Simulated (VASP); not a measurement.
SrMg3, 4 atoms in the cell. It takes space group Pm-3m (No. 221, cubic). Conventional cell: a = 4.945 Å, b = 4.945 Å, c = 4.945 Å, α = 90.00°, β = 90.00°, γ = 90.00°. Sr (site symmetry m-3m) has 12 Mg at 3.50 Å within 4.6 Å. Mg (site symmetry 4/mmm) has 4 Sr at 3.50 Å and 8 Mg at 3.50 Å within 4.6 Å. 

| Quantity | Value |
| --- | --- |
| Program | VASP 6.6.1 |
| Task | single point |
| Functional | r2SCAN |
| Potentials or basis | VASP PAW PBE potentials, release 64 (Sr_sv, Mg) |
| Cutoff | 520 eV |
| k mesh | 5 × 5 × 5 |
| Occupations | gaussian, width 0.1 eV |
| Spin | no spin polarisation |
| Dipole correction | no |
| Further INCAR settings | ALGO = Normal; EDIFF = 1e-06; NBANDS = 16 |

Potentials or basis: VASP PAW PBE potentials, release 64 (Sr_sv, Mg).

Launch:

```bash
$ cat potpaw_PBE.64/Sr_sv/POTCAR potpaw_PBE.64/Mg/POTCAR > POTCAR
$ cp INCAR.step1 INCAR
$ mpirun -np 1 vasp_std > vasp.out
$ cp INCAR.step2 INCAR
$ mpirun -np 1 vasp_std > vasp.out
```

Hardware: 1 thread of Oxide Virtual Turin-like Processor, with other jobs on the host.

Task: Estimate the wall time of this run.

Result: Run time: 120 s on 1 thread of Oxide Virtual Turin-like Processor, with other jobs on the host, peak memory 0.23 GiB. Counts: k points 10.
